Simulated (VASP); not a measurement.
# BH3: relaxation of cell and atoms with PBE

Crystal: BH3.

```xyz
4
Lattice="3.0667 0.0000 0.0000 0.0000 3.0667 0.0000 0.0000 0.0000 3.0667" Properties=species:S:1:pos:R:3 pbc="T T T"
B     0.0000    0.0000    0.0000
H     0.0000    1.5333    1.5333
H     1.5333    1.5333    0.0000
H     1.5333    0.0000    1.5333
```

The cell was generated, and may not be a known phase.

```yaml
Program: VASP 6.6.1
Task: relaxation of cell and atoms
Functional: PBE
Potentials_or_basis: VASP PAW PBE potentials, release 64 (B, H)
Cutoff: 500 eV
k_mesh: 6 × 6 × 6
Occupations: gaussian, width 0.1 eV
Spin: no spin polarisation
Dipole_correction: no
Further_INCAR_settings: ALGO = Normal; EDIFF = 1e-07; IBRION = 2; EDIFFG = -0.04; NSW = 90; ISIF = 3
```

```json
{"Relaxed volume": "3.67 Å³/atom", "Relaxed cell": "a = 2.448 Å, b = 2.448 Å, c = 2.448 Å, α = 90.00°, β = 90.00°, γ = 90.00°", "Space group after relaxing (to 0.1 Å)": "Pm-3m (No. 221)", "Energy gained by relaxing": "486.2 meV/atom", "Ionic steps": "6", "Pressure after relaxing": "0.5 GPa", "Band gap on the k mesh": "zero (bands 3 and 4 overlap by 10.25 eV)"}
```

Step by step:
```tsv
step	energy change (eV)	largest force (eV/Å)	pressure (GPa)	volume (Å³)
1	0.0000	0.0000	-26.85	28.84
2	-0.8055	0.0000	-27.28	24.09
3	-1.8248	0.0000	24.63	13.01
4	-1.8962	0.0000	-9.89	16.14
5	-1.9416	0.0000	-3.05	15.05
6	-1.9447	0.0000	0.50	14.68
```

Final structure:
```cif
data_structure
_symmetry_space_group_name_H-M 'P 1'
_symmetry_Int_Tables_number 1
_cell_length_a 2.4483
_cell_length_b 2.4483
_cell_length_c 2.4483
_cell_angle_alpha 90.000
_cell_angle_beta 90.000
_cell_angle_gamma 90.000
_cell_volume 14.68
loop_
_atom_site_label
_atom_site_type_symbol
_atom_site_fract_x
_atom_site_fract_y
_atom_site_fract_z
_atom_site_occupancy
B1 B 0.00000 0.00000 0.00000 1
H1 H 0.00000 0.50000 0.50000 1
H2 H 0.50000 0.50000 0.00000 1
H3 H 0.50000 0.00000 0.50000 1
```

Levels at points of the mesh, in eV from the Fermi level:
```tsv
k point	band 1	band 2	band 3	band 4	band 5	band 6	band 7
(0.00, 0.00, 0.00)	-17.45	3.31	3.31	3.55	3.55	3.55	8.93
(0.50, 0.00, 0.00)	-12.30	-11.43	5.86	5.86	6.01	9.99	11.35
(0.50, 0.50, 0.00)	-7.74	-7.74	-4.66	-4.39	7.67	11.48	11.48
(0.50, 0.50, 0.50)	-1.83	-1.83	-1.83	-1.83	-1.83	-1.83	1.33
```

Wall time 16 s on 1 thread of Intel Xeon 8481C, on a shared host, peak memory 0.13 GiB.

Caveat: the volume moved by over 15 % at a fixed basis, so the end points are rough.
